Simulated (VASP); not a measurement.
# Ti4H (Pm-3m) in VASP: single point with PBE

Aim: the single point of Ti4H with PBE.

All numbers are computed with VASP 6.6.1; they aren't measurements. Logs are shortened: lines on timing, memory, paths and dates and some standing lists are left out, and cuts for length are marked.

### Step 1. The cell of the first run

Symmetry: Pm-3m, No. 221, cubic system. Conventional cell: a = 3.926 Å, b = 3.926 Å, c = 3.926 Å, α = 90.00°, β = 90.00°, γ = 90.00°. Ti (site symmetry m-3m) has 6 Ti at 1.96 Å within 2.6 Å. Within 2.6 Å of Ti (site symmetry 4/mmm) lie 2 Ti at 1.96 Å. Within 3.7 Å of H (site symmetry m-3m) lie 20 Ti at 2.78 to 3.40 Å.

The cell was generated, and may not be a known phase.

### Step 2. Single point, PBE

Contents of INCAR:

```
  ALGO = Normal
  EDIFF = 1E-6
  ENCUT = 500
  GGA = PE
  GGA_COMPAT = F
  ISIF = 2
  ISMEAR = 0
  LASPH = T
  LCHARG = F
  LREAL = F
  LWAVE = F
  NBANDS = 32
  NELM = 120
  PREC = Accurate
  SIGMA = 0.1
```

Contents of KPOINTS:

```
k-points
0
Gamma
  4 4 4
```

Contents of POSCAR:

```
Ti4H
1.0
    3.9258376700      0.0000000000      0.0000000000
    0.0000000000      3.9258376700      0.0000000000
    0.0000000000      0.0000000000      3.9258376700
Ti H
4 1
Direct
    0.5000000000      0.5000000000      0.5000000000
    0.0000000000      0.5000000000      0.5000000000
    0.5000000000      0.0000000000      0.5000000000
    0.5000000000      0.5000000000      0.0000000000
    0.0000000000      0.0000000000      0.0000000000
```

Potentials or basis: VASP PAW PBE potentials, release 64 (Ti_sv, H).

Launch:

```bash
> cat potpaw_PBE.64/Ti_sv/POTCAR potpaw_PBE.64/H/POTCAR > POTCAR
> mpirun -np 1 vasp_std > vasp.out
```

OUTCAR:

```text
EDIFF = 1E-6
   ENCUT = 500
   GGA = PE
   ISIF = 2
   ISMEAR = 0
   LASPH = T
   LREAL = F
   NELM = 120
   PREC = Accurate

 ion  position               nearest neighbor table
   1  0.500  0.500  0.500-   2 1.96   3 1.96   4 1.96   4 1.96   3 1.96   2 1.96
   2  0.000  0.500  0.500-   1 1.96   1 1.96   4 2.78   4 2.78   3 2.78   3 2.78   3 2.78   4 2.78
                             4 2.78   3 2.78
   3  0.500  0.000  0.500-   1 1.96   1 1.96   4 2.78   4 2.78   2 2.78   2 2.78   4 2.78   4 2.78
                             2 2.78   2 2.78
   4  0.500  0.500  0.000-   1 1.96   1 1.96   3 2.78   2 2.78   2 2.78   3 2.78   3 2.78   3 2.78
                             2 2.78   2 2.78
   5  0.000  0.000  0.000-

  LATTYP: Found a simple cubic cell.
 ALAT       =     3.9258376700

  Lattice vectors:

 A1 = (   3.9258376700,   0.0000000000,   0.0000000000)
 A2 = (   0.0000000000,   3.9258376700,   0.0000000000)
 A3 = (   0.0000000000,   0.0000000000,   3.9258376700)

Analysis of symmetry for initial positions (statically):
=====================================================================
 Subroutine PRICEL returns:
 Original cell was already a primitive cell.

 Routine SETGRP: Setting up the symmetry group for a
 simple cubic supercell.

 Subroutine GETGRP returns: Found 48 space group operations
 (whereof 48 operations were pure point group operations)
 out of a pool of 48 trial point group operations.

The static configuration has the point symmetry O_h .

Analysis of symmetry for dynamics (positions and initial velocities):
=====================================================================
 Subroutine PRICEL returns:
 Original cell was already a primitive cell.

 Routine SETGRP: Setting up the symmetry group for a
 simple cubic supercell.

 Subroutine GETGRP returns: Found 48 space group operations
 (whereof 48 operations were pure point group operations)
 out of a pool of 48 trial point group operations.

The dynamic configuration has the point symmetry O_h .

 Subroutine INISYM returns: Found 48 space group operations
 (whereof 48 operations are pure point group operations),
 and found     1 'primitive' translations

----------------------------------------------------------------------------------------

                                     Primitive cell

  volume of cell :      60.5058

  direct lattice vectors                    reciprocal lattice vectors
     3.925837670  0.000000000  0.000000000     0.254722707  0.000000000  0.000000000
     0.000000000  3.925837670  0.000000000     0.000000000  0.254722707  0.000000000
     0.000000000  0.000000000  3.925837670     0.000000000  0.000000000  0.254722707

  length of vectors
     3.925837670  3.925837670  3.925837670     0.254722707  0.254722707  0.254722707

  position of ions in fractional coordinates (direct lattice)
     0.500000000  0.500000000  0.500000000
     0.000000000  0.500000000  0.500000000
     0.500000000  0.000000000  0.500000000
     0.500000000  0.500000000  0.000000000
     0.000000000  0.000000000  0.000000000

  ion indices of the primitive-cell ions
   primitive index   ion index
                 1           1
                 2           2
                 3           3
                 4           4
                 5           5

----------------------------------------------------------------------------------------

 KPOINTS: k-points

Automatic generation of k-mesh.
 Grid dimensions read from file:
 generate k-points for:    4    4    4

 Generating k-lattice:

  Cartesian coordinates                     Fractional coordinates (reciprocal lattice)
     0.063680677  0.000000000  0.000000000     0.250000000  0.000000000  0.000000000
     0.000000000  0.063680677  0.000000000     0.000000000  0.250000000  0.000000000
     0.000000000  0.000000000  0.063680677     0.000000000  0.000000000  0.250000000

  Length of vectors
     0.063680677  0.063680677  0.063680677

  Shift w.r.t. Gamma in fractional coordinates (k-lattice)
     0.000000000  0.000000000  0.000000000

 Subroutine IBZKPT returns following result:
 ===========================================

 Found     10 irreducible k-points:

 Following reciprocal coordinates:
            Coordinates               Weight
  0.000000  0.000000  0.000000      1.000000
  0.250000  0.000000  0.000000      6.000000
  0.500000  0.000000  0.000000      3.000000
  0.250000  0.250000  0.000000     12.000000
  0.500000  0.250000  0.000000     12.000000
  0.500000  0.500000  0.000000      3.000000
  0.250000  0.250000  0.250000      8.000000
  0.500000  0.250000  0.250000     12.000000
  0.500000  0.500000  0.250000      6.000000
  0.500000  0.500000  0.500000      1.000000
   k-points           NKPTS =     10   k-points in BZ     NKDIM =     10   number of bands    NBANDS=     32
   number of dos      NEDOS =    301   number of ions     NIONS =      5
   total plane-waves  NPLWV =  27000
   dimension x,y,z NGX =    30 NGY =   30 NGZ =   30
   dimension x,y,z NGXF=    60 NGYF=   60 NGZF=   60
   ions per type =               4   1
   NGX,Y,Z   is equivalent  to a cutoff of  12.70, 12.70, 12.70 a.u.
   NGXF,Y,Z  is equivalent  to a cutoff of  25.41, 25.41, 25.41 a.u.
 SYSTEM =  unknown system
   PREC   = accura    normal or accurate (medium, high low for compatibility)
   ISTART =      0    job   : 0-new  1-cont  2-samecut
   ICHARG =      2    charge: 1-file 2-atom 10-const
   ISPIN  =      1    spin polarized calculation?
   LNONCOLLINEAR =      F non collinear calculations
   LSORBIT =      F    spin-orbit coupling
   LASPH  =      T    aspherical Exc in radial PAW
   ENCUT  =  500.0 eV  36.75 Ry    6.06 a.u.   7.16  7.16  7.16*2*pi/ulx,y,z
   NELM   =    120;   NELMIN=  2; NELMDL= -5     # of ELM steps
   EDIFF  = 0.1E-05   stopping-criterion for ELM
   LREAL  =      F    real-space projection
   EDIFFG = 0.1E-04   stopping-criterion for IOM
   NSW    =      0    number of steps for IOM
   IBRION =     -1    ionic relax: 0-MD 1-quasi-New 2-CG
   NFREE  =      0    steps in history (QN), initial steepest desc. (CG)
   ISIF   =      2    stress and relaxation
   ISYM   =      2    0-nonsym 1-usesym 2-fastsym
   POTIM  = 0.5000    time-step for ionic-motion
   TEBEG  =    0.0;   TEEND  =   0.0 temperature during run
   PSTRESS=    0.0 pullay stress
   NELECT =      49.0000    total number of electrons
   NUPDOWN=      -1.0000    fix difference up-down
   EMIN   =  10.00;   EMAX   =-10.00  energy-range for DOS
   EFERMI =   0.00;   METHOD = LEGACY
   ISMEAR =     0;   SIGMA  =   0.10  broadening in eV -4-tet -1-fermi 0-gaus
   EFERMI_NEDOS =   21; number of points for ismear=-14 and -15
   IALGO  =     38    algorithm
   IMIX   =      4    mixing-type and parameters
     AMIX     =   0.40;   BMIX     =  1.00
     AMIX_MAG =   1.60;   BMIX_MAG =  1.00
  volume/ion in A,a.u.               =      12.10        81.66
  Fermi-wavevector in a.u.,A,eV,Ry     =   1.525953  2.883633 31.681613  2.328533
  Thomas-Fermi vector in A             =   2.634053
   LORBIT       =      0    0 simple, 1 ext, 2 COOP (PROOUT), +10 PAW based schemes
   GGA     = PE    functional components
   LHFCALC =     F    Hartree Fock is set to
   AEXX    =    0.0000 exact exchange contribution
   IVDW    =     0    specifies the selected vdW correction
   LEPSILON=     F    determine dielectric tensor
   LRPA    =     F    only Hartree local field effects (RPA)
 non-spin polarized calculation
 Gauss-broadening in eV      SIGMA  =   0.10
  energy-cutoff  :      500.00
  volume of cell :       60.51
 maximum number of plane-waves:      1568
 NGX is ok and might be reduce to    30

 number of electron      48.9999974 magnetization

 Free energy of the ion-electron system (eV)
  ---------------------------------------------------
  ext. energy  EPLUGINS =         0.00000000
  ---------------------------------------------------
  free energy    TOTEN  =       -21.68607856 eV

  energy without entropy =      -21.65314446  energy(sigma->0) =      -21.66961151

 E-fermi :   9.6740     XC(G=0): -11.9515

 val. band max:        9.6377866808   @ k =   0.5000   0.2500   0.0000
 cond. band min:       9.6858828325   @ k =   0.5000   0.0000   0.0000
 fundamental gap:      0.0480961517
 Fermi energy:         9.6740054199

 k-point     1 :       0.0000    0.0000    0.0000
  band No.  band energies     occupation
      1     -47.8120      2.00000
      2     -46.6026      2.00000
      3     -46.6026      2.00000
      4     -44.3876      2.00000
      5     -26.1649      2.00000
      6     -26.1649      2.00000
[... 24 lines left out ...]
     31      13.5350      0.00000
     32      13.5350      0.00000

 k-point     2 :       0.2500    0.0000    0.0000
  band No.  band energies     occupation
      1     -47.6899      2.00000
      2     -46.6536      2.00000
      3     -46.6022      2.00000
      4     -44.5429      2.00000
      5     -26.1321      2.00000
      6     -26.1321      2.00000
[... 24 lines left out ...]
     31      12.0347      0.00000
     32      13.2148      0.00000

 k-point     3 :       0.5000    0.0000    0.0000
  band No.  band energies     occupation
      1     -47.5394      2.00000
      2     -46.7300      2.00000
      3     -46.6018      2.00000
      4     -44.6995      2.00000
      5     -26.0984      2.00000
      6     -26.0984      2.00000
[... 24 lines left out ...]
     31      12.2203      0.00000
     32      12.2848      0.00000

 k-point     4 :       0.2500    0.2500    0.0000
  band No.  band energies     occupation
      1     -47.5588      2.00000
      2     -46.6663      2.00000
      3     -46.6337      2.00000
      4     -44.7139      2.00000
      5     -26.0991      2.00000
      6     -25.2704      2.00000
[... 24 lines left out ...]
     31      12.2496      0.00000
     32      12.8288      0.00000

 k-point     5 :       0.5000    0.2500    0.0000
  band No.  band energies     occupation
      1     -47.3920      2.00000
      2     -46.7295      2.00000
      3     -46.6439      2.00000
      4     -44.8890      2.00000
      5     -26.0652      2.00000
      6     -25.2252      2.00000
[... 24 lines left out ...]
     31      12.3375      0.00000
     32      12.3657      0.00000

 k-point     6 :       0.5000    0.5000    0.0000
  band No.  band energies     occupation
      1     -47.1898      2.00000
      2     -46.7289      2.00000
      3     -46.7289      2.00000
      4     -45.0883      2.00000
      5     -26.0310      2.00000
      6     -23.3937      2.00000
[... 24 lines left out ...]
     31      12.4672      0.00000
     32      12.5011      0.00000

 k-point     7 :       0.2500    0.2500    0.2500
  band No.  band energies     occupation
      1     -47.4178      2.00000
      2     -46.6659      2.00000
      3     -46.6659      2.00000
      4     -44.9067      2.00000
      5     -25.2321      2.00000
      6     -25.2321      2.00000
[... 24 lines left out ...]
     31      12.0720      0.00000
     32      12.0720      0.00000

 k-point     8 :       0.5000    0.2500    0.2500
  band No.  band energies     occupation
      1     -47.2324      2.00000
      2     -46.7289      2.00000
      3     -46.6654      2.00000
      4     -45.1111      2.00000
      5     -25.1920      2.00000
      6     -25.1811      2.00000
[... 24 lines left out ...]
     31      12.0846      0.00000
     32      12.4105      0.00000

 k-point     9 :       0.5000    0.5000    0.2500
  band No.  band energies     occupation
      1     -47.0025      2.00000
      2     -46.7284      2.00000
      3     -46.7284      2.00000
      4     -45.3601      2.00000
      5     -25.1460      2.00000
      6     -23.3930      2.00000
[... 24 lines left out ...]
     31      12.5103      0.00000
     32      12.6033      0.00000

 k-point    10 :       0.5000    0.5000    0.5000
  band No.  band energies     occupation
      1     -46.7279      2.00000
      2     -46.7279      2.00000
      3     -46.7279      2.00000
      4     -45.7170      2.00000
      5     -23.3924      2.00000
      6     -23.3924      2.00000
[... 24 lines left out ...]
     31      12.5753      0.00000
     32      12.5753      0.00000

------------------------ aborting loop because EDIFF is reached ----------------------------------------

  FORCE on cell =-STRESS in cart. coord.  units (eV):
  Direction    XX          YY          ZZ          XY          YZ          ZX
  --------------------------------------------------------------------------------------
  -------------------------------------------------------------------------------------
  Total       23.6527918     23.6527918     23.6527918     -0.0000000      0.0000000      0.0000000
  in kB      626.3195626    626.3195626    626.3195626     -0.0000000      0.0000000      0.0000000
  external PRESSURE =     626.3195626 kB  Pullay stress =       0.0000000 kB

 VOLUME and BASIS-vectors are now :
 -----------------------------------------------------------------------------
  energy-cutoff  :      500.00
  volume of cell :       60.51
      direct lattice vectors                 reciprocal lattice vectors
     3.925837670  0.000000000  0.000000000     0.254722707  0.000000000  0.000000000
     0.000000000  3.925837670  0.000000000     0.000000000  0.254722707  0.000000000
     0.000000000  0.000000000  3.925837670     0.000000000  0.000000000  0.254722707

 POSITION                                       TOTAL-FORCE (eV/Angst)
 -----------------------------------------------------------------------------------
      1.96292      1.96292      1.96292         0.000000      0.000000      0.000000
      0.00000      1.96292      1.96292         0.000000      0.000000      0.000000
      1.96292      0.00000      1.96292         0.000000      0.000000      0.000000
      1.96292      1.96292      0.00000         0.000000      0.000000      0.000000
      0.00000      0.00000      0.00000         0.000000      0.000000      0.000000
 -----------------------------------------------------------------------------------
    total drift:                                0.000000      0.000000     -0.000000

  FREE ENERGIE OF THE ION-ELECTRON SYSTEM (eV)
  ---------------------------------------------------
  free  energy   TOTEN  =       -21.6860785641 eV

  energy  without entropy=      -21.6531444560  energy(sigma->0) =      -21.66961151
```

Run time: 35 s. Hardware: 1 thread of Intel Xeon (Emerald Rapids), shared host; peak memory 0.17 GiB.

Results:

```yaml
Free_energy: -21.6861 eV
Pressure: 62.6 GPa
Band_gap_on_the_k_mesh: zero (an odd number of electrons rules out a gap without spin polarisation)
```

Caveat: the k points lie up to 0.40 Å⁻¹ apart, too coarse for converged energies and pressures of a metal; atoms lie so close that the PAW spheres overlap strongly, which falsifies energies and pressures.

The gap in the log of VASP goes by the Fermi energy; the results here count the filled bands.